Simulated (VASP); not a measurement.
# MgSb2 (Pnnm) in VASP: single point with PBEsol

Aim: the single point of MgSb2 with PBEsol.

All numbers are computed with VASP 6.6.1; they aren't measurements. Logs are shortened: lines on timing, memory, paths and dates and some standing lists are left out, and cuts for length are marked.

### Step 1. The cell of the first run

It takes space group Pnnm (No. 58, orthorhombic). Conventional cell: a = 6.498 Å, b = 7.612 Å, c = 3.191 Å, α = 90.00°, β = 90.00°, γ = 90.00°. Within 3.9 Å of Mg (site symmetry 2/m) lie 6 Sb at 2.94 to 2.97 Å and 2 Mg at 3.19 Å. Sb (site symmetry m) has 3 Sb at 2.83 to 3.19 Å and 3 Mg at 2.94 to 2.97 Å within 3.7 Å.

### Step 2. Single point, PBEsol

INCAR

```
SYSTEM = MgSb2
  PREC = Accurate
  ENCUT = 520
  EDIFF = 1E-7
  ISMEAR = 0
  SIGMA = 0.1
  LREAL = .FALSE.
  LASPH = .TRUE.
  NELM = 100
  ALGO = Normal
  ISIF = 2
  LWAVE = .FALSE.
  LCHARG = .TRUE.
  GGA = PS
  LELF = .TRUE.
  LVHAR = .TRUE.
  NBANDS = 21
```

KPOINTS

```
regular mesh
0
G
  6 6 12
  0 0 0
```

POSCAR

```
MgSb2
1.0
    6.4983050007      0.0000000000      0.0000000000
    0.0000000000      7.6118510911      0.0000000000
    0.0000000000      0.0000000000      3.1913409431
Mg Sb
2 4
Direct
    0.0000000000      0.0000000000      0.0000000000
    0.5000000000      0.5000000000      0.5000000000
    0.1487773196      0.3646413534      0.0000000000
    0.8512226804      0.6353586466      0.0000000000
    0.6487773196      0.1353586466      0.5000000000
    0.3512226804      0.8646413534      0.5000000000
```

Potentials or basis: VASP PAW PBE potentials, release 64 (Mg, Sb).

The run is started by

```
> cat potpaw_PBE.64/Mg/POTCAR potpaw_PBE.64/Sb/POTCAR > POTCAR
> mpirun -np 1 vasp_std > vasp.out
```

OUTCAR:

```text
SYSTEM = MgSb2
   PREC = Accurate
   ENCUT = 520
   EDIFF = 1E-7
   ISMEAR = 0
   LREAL = .FALSE.
   LASPH = .TRUE.
   NELM = 100
   ISIF = 2
   GGA = PS

 ion  position               nearest neighbor table
   1  0.000  0.000  0.000-   3 2.94   4 2.94   5 2.97   6 2.97   5 2.97   6 2.97
   2  0.500  0.500  0.500-   5 2.94   6 2.94   3 2.97   4 2.97   3 2.97   4 2.97
   3  0.149  0.365  0.000-   4 2.83   1 2.94   2 2.97   2 2.97
   4  0.851  0.635  0.000-   3 2.83   1 2.94   2 2.97   2 2.97
   5  0.649  0.135  0.500-   6 2.83   2 2.94   1 2.97   1 2.97
   6  0.351  0.865  0.500-   5 2.83   2 2.94   1 2.97   1 2.97

  LATTYP: Found a simple orthorhombic cell.
 ALAT       =     3.1913409431
 B/A-ratio  =     2.0362302607
 C/A-ratio  =     2.3851575958

  Lattice vectors:

 A1 = (   0.0000000000,   0.0000000000,   3.1913409431)
 A2 = (   6.4983050007,   0.0000000000,   0.0000000000)
 A3 = (   0.0000000000,   7.6118510911,   0.0000000000)

Analysis of symmetry for initial positions (statically):
=====================================================================
 Subroutine PRICEL returns:
 Original cell was already a primitive cell.

 Routine SETGRP: Setting up the symmetry group for a
 simple orthorhombic supercell.

 Subroutine GETGRP returns: Found  8 space group operations
 (whereof  4 operations were pure point group operations)
 out of a pool of  8 trial point group operations.

The static configuration has the point symmetry C_2h.
 The point group associated with its full space group is D_2h.

Analysis of symmetry for dynamics (positions and initial velocities):
=====================================================================
 Subroutine PRICEL returns:
 Original cell was already a primitive cell.

 Routine SETGRP: Setting up the symmetry group for a
 simple orthorhombic supercell.

 Subroutine GETGRP returns: Found  8 space group operations
 (whereof  4 operations were pure point group operations)
 out of a pool of  8 trial point group operations.

The dynamic configuration has the point symmetry C_2h.
 The point group associated with its full space group is D_2h.

 Subroutine INISYM returns: Found  8 space group operations
 (whereof  4 operations are pure point group operations),
 and found     1 'primitive' translations

----------------------------------------------------------------------------------------

                                     Primitive cell

  volume of cell :     157.8569

  direct lattice vectors                    reciprocal lattice vectors
     6.498305001  0.000000000  0.000000000     0.153886283  0.000000000  0.000000000
     0.000000000  7.611851091  0.000000000     0.000000000  0.131374089  0.000000000
     0.000000000  0.000000000  3.191340943     0.000000000  0.000000000  0.313347905

  length of vectors
     6.498305001  7.611851091  3.191340943     0.153886283  0.131374089  0.313347905

  position of ions in fractional coordinates (direct lattice)
     0.000000000  0.000000000  0.000000000
     0.500000000  0.500000000  0.500000000
     0.148777320  0.364641353  0.000000000
     0.851222680  0.635358647  0.000000000
     0.648777320  0.135358647  0.500000000
     0.351222680  0.864641353  0.500000000

  ion indices of the primitive-cell ions
   primitive index   ion index
                 1           1
                 2           2
                 3           3
                 4           4
                 5           5
                 6           6

----------------------------------------------------------------------------------------

 KPOINTS: regular mesh

Automatic generation of k-mesh.
 Grid dimensions read from file:
 generate k-points for:    6    6   12

 Generating k-lattice:

  Cartesian coordinates                     Fractional coordinates (reciprocal lattice)
     0.025647714  0.000000000  0.000000000     0.166666667  0.000000000  0.000000000
     0.000000000  0.021895681  0.000000000     0.000000000  0.166666667  0.000000000
     0.000000000  0.000000000  0.026112325     0.000000000  0.000000000  0.083333333

  Length of vectors
     0.025647714  0.021895681  0.026112325

  Shift w.r.t. Gamma in fractional coordinates (k-lattice)
     0.000000000  0.000000000  0.000000000

 Subroutine IBZKPT returns following result:
 ===========================================

 Found    112 irreducible k-points:

 Following reciprocal coordinates:
            Coordinates               Weight
  0.000000  0.000000  0.000000      1.000000
  0.166667  0.000000  0.000000      2.000000
  0.333333  0.000000  0.000000      2.000000
  0.500000  0.000000  0.000000      1.000000
  0.000000  0.166667  0.000000      2.000000
  0.166667  0.166667  0.000000      4.000000
[... 16 lines left out ...]
  0.333333  0.166667  0.083333      8.000000
  0.500000  0.166667  0.083333      4.000000
 [... further k-points ...]
   k-points           NKPTS =    112   k-points in BZ     NKDIM =    112   number of bands    NBANDS=     21
   number of dos      NEDOS =    301   number of ions     NIONS =      6
   total plane-waves  NPLWV =  69120
   dimension x,y,z NGX =    48 NGY =   60 NGZ =   24
   dimension x,y,z NGXF=    96 NGYF=  120 NGZF=   48
   ions per type =               2   4
   NGX,Y,Z   is equivalent  to a cutoff of  12.28, 13.10, 12.50 a.u.
   NGXF,Y,Z  is equivalent  to a cutoff of  24.56, 26.21, 25.00 a.u.
 SYSTEM =  MgSb2
   PREC   = accura    normal or accurate (medium, high low for compatibility)
   ISTART =      0    job   : 0-new  1-cont  2-samecut
   ICHARG =      2    charge: 1-file 2-atom 10-const
   ISPIN  =      1    spin polarized calculation?
   LNONCOLLINEAR =      F non collinear calculations
   LSORBIT =      F    spin-orbit coupling
   LASPH  =      T    aspherical Exc in radial PAW
   ENCUT  =  520.0 eV  38.22 Ry    6.18 a.u.  12.08 14.15  5.93*2*pi/ulx,y,z
   NELM   =    100;   NELMIN=  2; NELMDL= -5     # of ELM steps
   EDIFF  = 0.1E-06   stopping-criterion for ELM
   LREAL  =      F    real-space projection
   EDIFFG = 0.1E-05   stopping-criterion for IOM
   NSW    =      0    number of steps for IOM
   IBRION =     -1    ionic relax: 0-MD 1-quasi-New 2-CG
   NFREE  =      0    steps in history (QN), initial steepest desc. (CG)
   ISIF   =      2    stress and relaxation
   ISYM   =      2    0-nonsym 1-usesym 2-fastsym
   POTIM  = 0.5000    time-step for ionic-motion
   TEBEG  =    0.0;   TEEND  =   0.0 temperature during run
   PSTRESS=    0.0 pullay stress
   NELECT =      24.0000    total number of electrons
   NUPDOWN=      -1.0000    fix difference up-down
   EMIN   =  10.00;   EMAX   =-10.00  energy-range for DOS
   EFERMI =   0.00;   METHOD = LEGACY
   ISMEAR =     0;   SIGMA  =   0.10  broadening in eV -4-tet -1-fermi 0-gaus
   EFERMI_NEDOS =   21; number of points for ismear=-14 and -15
   IALGO  =     38    algorithm
   IMIX   =      4    mixing-type and parameters
     AMIX     =   0.40;   BMIX     =  1.00
     AMIX_MAG =   1.60;   BMIX_MAG =  1.00
  volume/ion in A,a.u.               =      26.31       177.55
  Fermi-wavevector in a.u.,A,eV,Ry     =   0.873757  1.651162 10.387388  0.763451
  Thomas-Fermi vector in A             =   1.993193
   LORBIT       =      0    0 simple, 1 ext, 2 COOP (PROOUT), +10 PAW based schemes
   GGA     = PS    functional components
   LHFCALC =     F    Hartree Fock is set to
   AEXX    =    0.0000 exact exchange contribution
   IVDW    =     0    specifies the selected vdW correction
   LEPSILON=     F    determine dielectric tensor
   LRPA    =     F    only Hartree local field effects (RPA)
 non-spin polarized calculation
 Gauss-broadening in eV      SIGMA  =   0.10
  energy-cutoff  :      520.00
  volume of cell :      157.86
 maximum number of plane-waves:      4304
   NGX = 25   NGY = 29   NGZ = 11

 number of electron      24.0000001 magnetization

 Free energy of the ion-electron system (eV)
  ---------------------------------------------------
  ext. energy  EPLUGINS =         0.00000000
  ---------------------------------------------------
  free energy    TOTEN  =       -22.63962101 eV

  energy without entropy =      -22.62557684  energy(sigma->0) =      -22.63259893

 E-fermi :   6.0391     XC(G=0):  -9.5678

 val. band max:        6.0264602225   @ k =   0.3333   0.3333   0.2500
 cond. band min:       6.0535402762   @ k =   0.1667   0.0000   0.2500
 fundamental gap:      0.0270800537
 Fermi energy:         6.0390594589

 k-point     1 :       0.0000    0.0000    0.0000
  band No.  band energies     occupation
      1      -5.7376      2.00000
      2      -4.5402      2.00000
      3      -3.4890      2.00000
      4      -2.9896      2.00000
      5       0.8726      2.00000
      6       2.1695      2.00000
[... 13 lines left out ...]
     20      12.2411      0.00000
     21      12.4775      0.00000

 k-point     2 :       0.1667    0.0000    0.0000
  band No.  band energies     occupation
      1      -5.6671      2.00000
      2      -4.6181      2.00000
      3      -3.4650      2.00000
      4      -3.0790      2.00000
      5       1.0513      2.00000
      6       1.4608      2.00000
[... 13 lines left out ...]
     20      11.5776      0.00000
     21      11.8186      0.00000

 k-point     3 :       0.3333    0.0000    0.0000
  band No.  band energies     occupation
      1      -5.4655      2.00000
      2      -4.8487      2.00000
      3      -3.4045      2.00000
      4      -3.2260      2.00000
      5       0.8287      2.00000
      6       0.9037      2.00000
[... 13 lines left out ...]
     20      11.0557      0.00000
     21      12.6360      0.00000

 k-point     4 :       0.5000    0.0000    0.0000
  band No.  band energies     occupation
      1      -5.1676      2.00000
      2      -5.1676      2.00000
      3      -3.3277      2.00000
      4      -3.3277      2.00000
      5       0.6895      2.00000
      6       0.6895      2.00000
[... 13 lines left out ...]
     20      10.9603      0.00000
     21      13.1958      0.00000

 k-point     5 :       0.0000    0.1667    0.0000
  band No.  band energies     occupation
      1      -5.6850      2.00000
      2      -4.6863      2.00000
      3      -3.3836      2.00000
      4      -2.9907      2.00000
      5       0.9142      2.00000
      6       1.6996      2.00000
[... 13 lines left out ...]
     20      12.1000      0.00000
     21      12.6950      0.00000

 k-point     6 :       0.1667    0.1667    0.0000
  band No.  band energies     occupation
      1      -5.6168      2.00000
      2      -4.7259      2.00000
      3      -3.4196      2.00000
      4      -3.0777      2.00000
      5       1.1215      2.00000
      6       1.2230      2.00000
[... 13 lines left out ...]
     20      11.9312      0.00000
     21      12.3149      0.00000

 k-point     7 :       0.3333    0.1667    0.0000
  band No.  band energies     occupation
      1      -5.4238      2.00000
      2      -4.8806      2.00000
      3      -3.4583      2.00000
      4      -3.2419      2.00000
      5       0.8381      2.00000
      6       1.2290      2.00000
[... 13 lines left out ...]
     20      11.3127      0.00000
     21      11.8741      0.00000
[... 291 lines left out ...]
      1      -5.0727      2.00000
      2      -5.0727      2.00000
      3      -3.2315      2.00000
      4      -3.2315      2.00000
      5       0.7890      2.00000
      6       0.7890      2.00000
[... 13 lines left out ...]
     20       9.8928      0.00000
     21      13.6977      0.00000

 k-point    21 :       0.0000    0.1667    0.0833
  band No.  band energies     occupation
      1      -5.5877      2.00000
      2      -4.5941      2.00000
      3      -3.2877      2.00000
      4      -2.8958      2.00000
      5       1.0161      2.00000
      6       1.7920      2.00000
[... 13 lines left out ...]
     20      12.3221      0.00000
     21      12.9208      0.00000

 k-point    22 :       0.1667    0.1667    0.0833
  band No.  band energies     occupation
      1      -5.5198      2.00000
      2      -4.6337      2.00000
      3      -3.3230      2.00000
      4      -2.9824      2.00000
      5       1.2206      2.00000
      6       1.3212      2.00000
[... 13 lines left out ...]
     20      12.0057      0.00000
     21      12.4410      0.00000

 k-point    23 :       0.3333    0.1667    0.0833
  band No.  band energies     occupation
      1      -5.3277      2.00000
      2      -4.7876      2.00000
      3      -3.3609      2.00000
      4      -3.1460      2.00000
      5       0.9370      2.00000
      6       1.3259      2.00000
[... 13 lines left out ...]
     20      11.3957      0.00000
     21      11.9616      0.00000

 k-point    24 :       0.5000    0.1667    0.0833
  band No.  band energies     occupation
      1      -5.0536      2.00000
      2      -5.0536      2.00000
      3      -3.2940      2.00000
      4      -3.2940      2.00000
      5       0.9903      2.00000
      6       0.9903      2.00000
[... 13 lines left out ...]
     20      10.6591      0.00000
     21      12.9975      0.00000

 [... further k-points ...]
[... 5 lines left out ...]
  --------------------------------------------------------------------------------------
  -------------------------------------------------------------------------------------
  Total        0.1801735      0.0518238      0.0885201     -0.0000000      0.0000000      0.0000000
  in kB        1.8286810      0.5259885      0.8984393     -0.0000000      0.0000000      0.0000000
  external PRESSURE =       1.0843696 kB  Pullay stress =       0.0000000 kB

 VOLUME and BASIS-vectors are now :
 -----------------------------------------------------------------------------
  energy-cutoff  :      520.00
  volume of cell :      157.86
      direct lattice vectors                 reciprocal lattice vectors
     6.498305001  0.000000000  0.000000000     0.153886283  0.000000000  0.000000000
     0.000000000  7.611851091  0.000000000     0.000000000  0.131374089  0.000000000
     0.000000000  0.000000000  3.191340943     0.000000000  0.000000000  0.313347905

 POSITION                                       TOTAL-FORCE (eV/Angst)
 -----------------------------------------------------------------------------------
      0.00000      0.00000      0.00000         0.000000      0.000000      0.000000
      3.24915      3.80593      1.59567         0.000000      0.000000      0.000000
      0.96680      2.77560      0.00000         0.013994     -0.026373     -0.000000
      5.53150      4.83626      0.00000        -0.013994      0.026373      0.000000
      4.21595      1.03033      1.59567         0.013994      0.026373     -0.000000
      2.28235      6.58152      1.59567        -0.013994     -0.026373      0.000000
 -----------------------------------------------------------------------------------
    total drift:                               -0.000000      0.000000     -0.000000

  FREE ENERGIE OF THE ION-ELECTRON SYSTEM (eV)
  ---------------------------------------------------
  free  energy   TOTEN  =       -22.6396210083 eV

  energy  without entropy=      -22.6255768438  energy(sigma->0) =      -22.63259893
```

It took 3.3 min on 1 thread of Intel Xeon Platinum 8375C at 2.90GHz (Ice Lake), shared host; peak memory 0.48 GiB.

What came out:

| Item | Value |
| --- | --- |
| Free energy | -22.6396 eV |
| Pressure | 0.1 GPa |
| Largest force | 0.030 eV/Å |
| Band gap on the k mesh | zero (band 12 reaches 8.42 eV, above the bottom of band 13 at 4.69 eV) |

Forces on the atoms (eV/Å):
```
Mg   0.000  0.000  0.000
Mg   0.000  0.000  0.000
Sb   0.014 -0.026  0.000
Sb  -0.014  0.026  0.000
Sb   0.014  0.026  0.000
Sb  -0.014 -0.026  0.000
```

Caveat: the PAW data sets were made with another functional, which shifts forces and pressure a little; spin-orbit coupling is left out, which moves the levels of the heavy elements.
